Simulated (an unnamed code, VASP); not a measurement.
# Two plane-wave programs on MgSe

```
Mg Se
1.0
     0.00000    3.02718    3.02718
     3.02718    0.00000    3.02718
     3.02718    3.02718    0.00000
Mg Se
1 1
Direct
  0.00000 0.00000 0.00000
  0.25000 0.25000 0.25000
```

Alike in both runs: task single point; functional PBE; k mesh 8 × 8 × 8; occupations gaussian, width 0.02 eV; no spin polarisation.

```csv
,VASP,unnamed code
version,VASP 6.6.1,unnamed code
potentials or method,"VASP PAW PBE potentials, release 64 (Mg, Se), cutoff 600 eV","scalar-relativistic, plane waves, PAW"
valence electrons in the cell,8,26
```

```csv
,VASP,unnamed code,unnamed code less VASP
gap on the k mesh at the Fermi level (eV),2.41,2.42,+0.008
least direct gap on the mesh (eV),2.41,2.42,+0.008
pressure (GPa),-1.3,-1.2,+0.05
```

The functional is the same, so the differences come from potentials, cutoffs and numerics. VASP's potentials hold 8 valence electrons a cell and the unnamed code's 26, so a difference there can come from the potentials and not from the codes.

Cost of the runs:

|  | VASP | unnamed code |
| --- | --- | --- |
| wall time | not given | 2 s |
| run on | 1 core | 1 thread |
| processor | AMD EPYC 9R45 (Zen 5) | Intel Xeon Platinum 8488C (Sapphire Rapids) |
| launch command | `mpirun -np 1 vasp_std > vasp.out` | `dft run input.yaml --threads 1 --pin off --max-ram 2560MiB --backend cpu --events-out ev --progress --plain --runs-dir out` |

Each time is that of a single run on a shared host, so it is rough. A run may also have computed things that aren't shown. The unnamed code was a development build. These times show the scale of the cost.
